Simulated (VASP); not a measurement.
# Ra2Sb (P-3m1) in VASP: further runs

Ra2Sb is run at these levels: PBEsol; tasks: single point, relaxation of shape and atoms at fixed volume.

Everything below comes from runs of VASP 6.6.1. Logs are shortened: lines on timing, memory, paths and dates and some standing lists are left out, and cuts for length are marked.

**1. The cell of the first run**

The structure is trigonal, space group P-3m1 (No. 164). The conventional cell has a = 5.051 Å, b = 5.051 Å, c = 8.439 Å, α = 90.00°, β = 90.00°, γ = 120.00°. Ra (site symmetry 3m) has 3 Sb at 3.48 Å within 4.6 Å. Within 4.6 Å of Sb (site symmetry -3m) lie 6 Ra at 3.48 Å.

**2. Single point, PBEsol**

Contents of INCAR:

```
SYSTEM = Ra2Sb
ALGO = Normal ; EDIFF = 1E-7
ENCUT = 520 ; GGA = PS
ISIF = 2 ; ISMEAR = 0
LASPH = .TRUE. ; LCHARG = .FALSE.
LREAL = .FALSE. ; LWAVE = .FALSE.
NBANDS = 20 ; NELM = 100
PREC = Accurate ; SIGMA = 0.05
```

Contents of KPOINTS:

```
k-points
0
G
  8 8 4
  0 0 0
```

Contents of POSCAR:

```
Ra2Sb
1.0
    5.0508644441      0.0000000000      0.0000000000
   -2.5254322221      4.3741769197      0.0000000000
    0.0000000000      0.0000000000      8.4390247045
Ra Sb
2 1
Direct
    0.3333333333      0.6666666667      0.2250355213
    0.6666666667      0.3333333333      0.7749644787
    0.0000000000      0.0000000000      0.0000000000
```

Potentials or basis: VASP PAW PBE potentials, release 64 (Ra_sv, Sb).

Command:

```sh
> cat potpaw_PBE.64/Ra_sv/POTCAR potpaw_PBE.64/Sb/POTCAR > POTCAR
> mpirun -np 1 vasp_std > vasp.out
```

OUTCAR:

```text
SYSTEM = Ra2Sb
   EDIFF = 1E-7
   ENCUT = 520
   GGA = PS
   ISIF = 2
   ISMEAR = 0
   LASPH = .TRUE.
   LREAL = .FALSE.
   NELM = 100
   PREC = Accurate

 ion  position               nearest neighbor table
   1  0.333  0.667  0.225-   3 3.48   3 3.48   3 3.48
   2  0.667  0.333  0.775-   3 3.48   3 3.48   3 3.48
   3  0.000  0.000  0.000-   1 3.48   2 3.48   2 3.48   1 3.48   2 3.48   1 3.48

  LATTYP: Found a hexagonal cell.
 ALAT       =     5.0508644441
 C/A-ratio  =     1.6708079969

  Lattice vectors:

 A1 = (   5.0508644441,   0.0000000000,   0.0000000000)
 A2 = (  -2.5254322221,   4.3741769197,   0.0000000000)
 A3 = (   0.0000000000,   0.0000000000,   8.4390247045)

Analysis of symmetry for initial positions (statically):
=====================================================================
 Subroutine PRICEL returns:
 Original cell was already a primitive cell.

 Routine SETGRP: Setting up the symmetry group for a
 hexagonal supercell.

 Subroutine GETGRP returns: Found 12 space group operations
 (whereof 12 operations were pure point group operations)
 out of a pool of 24 trial point group operations.

The static configuration has the point symmetry D_3d.

Analysis of symmetry for dynamics (positions and initial velocities):
=====================================================================
 Subroutine PRICEL returns:
 Original cell was already a primitive cell.

 Routine SETGRP: Setting up the symmetry group for a
 hexagonal supercell.

 Subroutine GETGRP returns: Found 12 space group operations
 (whereof 12 operations were pure point group operations)
 out of a pool of 24 trial point group operations.

The dynamic configuration has the point symmetry D_3d.

 Subroutine INISYM returns: Found 12 space group operations
 (whereof 12 operations are pure point group operations),
 and found     1 'primitive' translations

----------------------------------------------------------------------------------------

                                     Primitive cell

  volume of cell :     186.4465

  direct lattice vectors                    reciprocal lattice vectors
     5.050864444  0.000000000  0.000000000     0.197985911  0.114307219  0.000000000
    -2.525432222  4.374176920  0.000000000     0.000000000  0.228614438  0.000000000
     0.000000000  0.000000000  8.439024704     0.000000000  0.000000000  0.118497105

  length of vectors
     5.050864444  5.050864444  8.439024704     0.228614438  0.228614438  0.118497105

  position of ions in fractional coordinates (direct lattice)
     0.333333333  0.666666667  0.225035521
     0.666666667  0.333333333  0.774964479
     0.000000000  0.000000000  0.000000000

  ion indices of the primitive-cell ions
   primitive index   ion index
                 1           1
                 2           2
                 3           3

----------------------------------------------------------------------------------------

 KPOINTS: k-points

Automatic generation of k-mesh.
 Grid dimensions read from file:
 generate k-points for:    8    8    4

 Generating k-lattice:

  Cartesian coordinates                     Fractional coordinates (reciprocal lattice)
     0.024748239  0.014288402  0.000000000     0.125000000  0.000000000  0.000000000
     0.000000000  0.028576805  0.000000000     0.000000000  0.125000000  0.000000000
     0.000000000  0.000000000  0.029624276     0.000000000  0.000000000  0.250000000

  Length of vectors
     0.028576805  0.028576805  0.029624276

  Shift w.r.t. Gamma in fractional coordinates (k-lattice)
     0.000000000  0.000000000  0.000000000

 Subroutine IBZKPT returns following result:
 ===========================================

 Found     35 irreducible k-points:

 Following reciprocal coordinates:
            Coordinates               Weight
  0.000000  0.000000  0.000000      1.000000
  0.125000 -0.000000  0.000000      6.000000
  0.250000 -0.000000  0.000000      6.000000
  0.375000 -0.000000  0.000000      6.000000
  0.500000 -0.000000  0.000000      3.000000
  0.125000  0.125000  0.000000      6.000000
[... 16 lines left out ...]
 -0.125000  0.500000  0.250000     12.000000
  0.250000  0.250000  0.250000     12.000000
 [... further k-points ...]
   k-points           NKPTS =     35   k-points in BZ     NKDIM =     35   number of bands    NBANDS=     20
   number of dos      NEDOS =    301   number of ions     NIONS =      3
   total plane-waves  NPLWV = 102400
   dimension x,y,z NGX =    40 NGY =   40 NGZ =   64
   dimension x,y,z NGXF=    80 NGYF=   80 NGZF=  128
   ions per type =               2   1
   NGX,Y,Z   is equivalent  to a cutoff of  13.17, 13.17, 12.61 a.u.
   NGXF,Y,Z  is equivalent  to a cutoff of  26.33, 26.33, 25.22 a.u.
 SYSTEM =  Ra2Sb
   PREC   = accura    normal or accurate (medium, high low for compatibility)
   ISTART =      0    job   : 0-new  1-cont  2-samecut
   ICHARG =      2    charge: 1-file 2-atom 10-const
   ISPIN  =      1    spin polarized calculation?
   LNONCOLLINEAR =      F non collinear calculations
   LSORBIT =      F    spin-orbit coupling
   LASPH  =      T    aspherical Exc in radial PAW
   ENCUT  =  520.0 eV  38.22 Ry    6.18 a.u.   9.39  9.39 15.69*2*pi/ulx,y,z
   NELM   =    100;   NELMIN=  2; NELMDL= -5     # of ELM steps
   EDIFF  = 0.1E-06   stopping-criterion for ELM
   LREAL  =      F    real-space projection
   EDIFFG = 0.1E-05   stopping-criterion for IOM
   NSW    =      0    number of steps for IOM
   IBRION =     -1    ionic relax: 0-MD 1-quasi-New 2-CG
   NFREE  =      0    steps in history (QN), initial steepest desc. (CG)
   ISIF   =      2    stress and relaxation
   ISYM   =      2    0-nonsym 1-usesym 2-fastsym
   POTIM  = 0.5000    time-step for ionic-motion
   TEBEG  =    0.0;   TEEND  =   0.0 temperature during run
   PSTRESS=    0.0 pullay stress
   NELECT =      25.0000    total number of electrons
   NUPDOWN=      -1.0000    fix difference up-down
   EMIN   =  10.00;   EMAX   =-10.00  energy-range for DOS
   EFERMI =   0.00;   METHOD = LEGACY
   ISMEAR =     0;   SIGMA  =   0.05  broadening in eV -4-tet -1-fermi 0-gaus
   EFERMI_NEDOS =   21; number of points for ismear=-14 and -15
   IALGO  =     38    algorithm
   IMIX   =      4    mixing-type and parameters
     AMIX     =   0.40;   BMIX     =  1.00
     AMIX_MAG =   1.60;   BMIX_MAG =  1.00
  volume/ion in A,a.u.               =      62.15       419.40
  Fermi-wavevector in a.u.,A,eV,Ry     =   0.837922  1.583442  9.552822  0.702113
  Thomas-Fermi vector in A             =   1.951891
   LORBIT       =      0    0 simple, 1 ext, 2 COOP (PROOUT), +10 PAW based schemes
   GGA     = PS    functional components
   LHFCALC =     F    Hartree Fock is set to
   AEXX    =    0.0000 exact exchange contribution
   IVDW    =     0    specifies the selected vdW correction
   LEPSILON=     F    determine dielectric tensor
   LRPA    =     F    only Hartree local field effects (RPA)
 non-spin polarized calculation
 Gauss-broadening in eV      SIGMA  =   0.05
  energy-cutoff  :      520.00
  volume of cell :      186.45
 maximum number of plane-waves:      5063
 NGX is ok and might be reduce to    40
   NGX = 19   NGY = 19   NGZ = 31

 number of electron      24.9999999 magnetization

 Free energy of the ion-electron system (eV)
  ---------------------------------------------------
  ext. energy  EPLUGINS =         0.00000000
  ---------------------------------------------------
  free energy    TOTEN  =        -9.56822575 eV

  energy without entropy =       -9.56698188  energy(sigma->0) =       -9.56760381

 E-fermi :   2.7125     XC(G=0):  -7.4062

 val. band max:        2.6832647553   @ k =   0.3750  -0.0000   0.0000
 cond. band min:       2.7913634317   @ k =  -0.1250   0.5000   0.2500
 fundamental gap:      0.1080986764
 Fermi energy:         2.7125086576

 k-point     1 :       0.0000    0.0000    0.0000
  band No.  band energies     occupation
      1     -27.9181      2.00000
      2     -27.9089      2.00000
      3      -9.9401      2.00000
      4      -9.5880      2.00000
      5      -9.5880      2.00000
      6      -9.5624      2.00000
[... 12 lines left out ...]
     19       5.2970      0.00000
     20       5.3610      0.00000

 k-point     2 :       0.1250   -0.0000    0.0000
  band No.  band energies     occupation
      1     -27.9171      2.00000
      2     -27.9084      2.00000
      3      -9.9274      2.00000
      4      -9.6323      2.00000
      5      -9.6045      2.00000
      6      -9.5922      2.00000
[... 12 lines left out ...]
     19       5.3907      0.00000
     20       5.9741      0.00000

 k-point     3 :       0.2500   -0.0000    0.0000
  band No.  band energies     occupation
      1     -27.9143      2.00000
      2     -27.9074      2.00000
      3      -9.9085      2.00000
      4      -9.7245      2.00000
      5      -9.6539      2.00000
      6      -9.6363      2.00000
[... 12 lines left out ...]
     19       5.6461      0.00000
     20       6.1659      0.00000

 k-point     4 :       0.3750   -0.0000    0.0000
  band No.  band energies     occupation
      1     -27.9113      2.00000
      2     -27.9067      2.00000
      3      -9.9319      2.00000
      4      -9.7851      2.00000
      5      -9.6857      2.00000
      6      -9.6644      2.00000
[... 12 lines left out ...]
     19       5.9298      0.00000
     20       6.2988      0.00000

 k-point     5 :       0.5000   -0.0000    0.0000
  band No.  band energies     occupation
      1     -27.9099      2.00000
      2     -27.9067      2.00000
      3      -9.9570      2.00000
      4      -9.8054      2.00000
      5      -9.6799      2.00000
      6      -9.6754      2.00000
[... 12 lines left out ...]
     19       6.3868      0.00000
     20       6.5286      0.00000
[... 353 lines left out ...]
      6      -9.6311      2.00000
[... 12 lines left out ...]
     19       6.1081      0.00000
     20       6.3035      0.00000

 k-point    22 :       0.3750    0.1250    0.2500
  band No.  band energies     occupation
      1     -27.9097      2.00000
      2     -27.9068      2.00000
      3      -9.9399      2.00000
      4      -9.8081      2.00000
      5      -9.6957      2.00000
      6      -9.6659      2.00000
[... 12 lines left out ...]
     19       6.3733      0.00000
     20       6.5883      0.00000

 k-point    23 :      -0.1250    0.5000    0.2500
  band No.  band energies     occupation
      1     -27.9097      2.00000
      2     -27.9068      2.00000
      3      -9.9466      2.00000
      4      -9.7970      2.00000
      5      -9.7041      2.00000
      6      -9.6551      2.00000
[... 12 lines left out ...]
     19       6.4481      0.00000
     20       6.4764      0.00000

 k-point    24 :       0.2500    0.2500    0.2500
  band No.  band energies     occupation
      1     -27.9097      2.00000
      2     -27.9068      2.00000
      3      -9.9207      2.00000
      4      -9.7814      2.00000
      5      -9.7332      2.00000
      6      -9.6620      2.00000
[... 12 lines left out ...]
     19       6.2953      0.00000
     20       6.5804      0.00000

 [... further k-points ...]
[... 5 lines left out ...]
  --------------------------------------------------------------------------------------
  -------------------------------------------------------------------------------------
  Total        0.0743385      0.0743385      0.0776988     -0.0000000      0.0000000      0.0000000
  in kB        0.6388073      0.6388073      0.6676835     -0.0000000      0.0000000      0.0000000
  external PRESSURE =       0.6484327 kB  Pullay stress =       0.0000000 kB

 VOLUME and BASIS-vectors are now :
 -----------------------------------------------------------------------------
  energy-cutoff  :      520.00
  volume of cell :      186.45
      direct lattice vectors                 reciprocal lattice vectors
     5.050864444  0.000000000  0.000000000     0.197985911  0.114307219  0.000000000
    -2.525432222  4.374176920  0.000000000     0.000000000  0.228614438  0.000000000
     0.000000000  0.000000000  8.439024704     0.000000000  0.000000000  0.118497105

 POSITION                                       TOTAL-FORCE (eV/Angst)
 -----------------------------------------------------------------------------------
     -0.00000      2.91612      1.89908         0.000000     -0.000000      0.008872
      2.52543      1.45806      6.53994        -0.000000      0.000000     -0.008872
      0.00000      0.00000      0.00000         0.000000      0.000000     -0.000000
 -----------------------------------------------------------------------------------
    total drift:                                0.000000     -0.000000      0.000000

  FREE ENERGIE OF THE ION-ELECTRON SYSTEM (eV)
  ---------------------------------------------------
  free  energy   TOTEN  =        -9.5682257488 eV

  energy  without entropy=       -9.5669818781  energy(sigma->0) =       -9.56760381
```

Run time: 2.9 min. Hardware: 1 thread of AMD EPYC 7R43 (Zen 3), shared host; peak memory 0.37 GiB.

Results:

* Free energy: -9.5682 eV
* Pressure: 0.1 GPa
* Largest force: 0.009 eV/Å
* Band gap on the k mesh: zero (an odd number of electrons rules out a gap without spin polarisation)

Forces on the atoms (eV/Å):
```
Ra   0.000  0.000  0.009
Ra   0.000  0.000 -0.009
Sb   0.000  0.000  0.000
```

Caveat: the PAW data sets were made with another functional, which shifts forces and pressure a little; spin-orbit coupling is left out, which moves the levels of the heavy elements.

(Part 1 of 3 ends here.)

The gap in the log of VASP goes by the Fermi energy; the results here count the filled bands.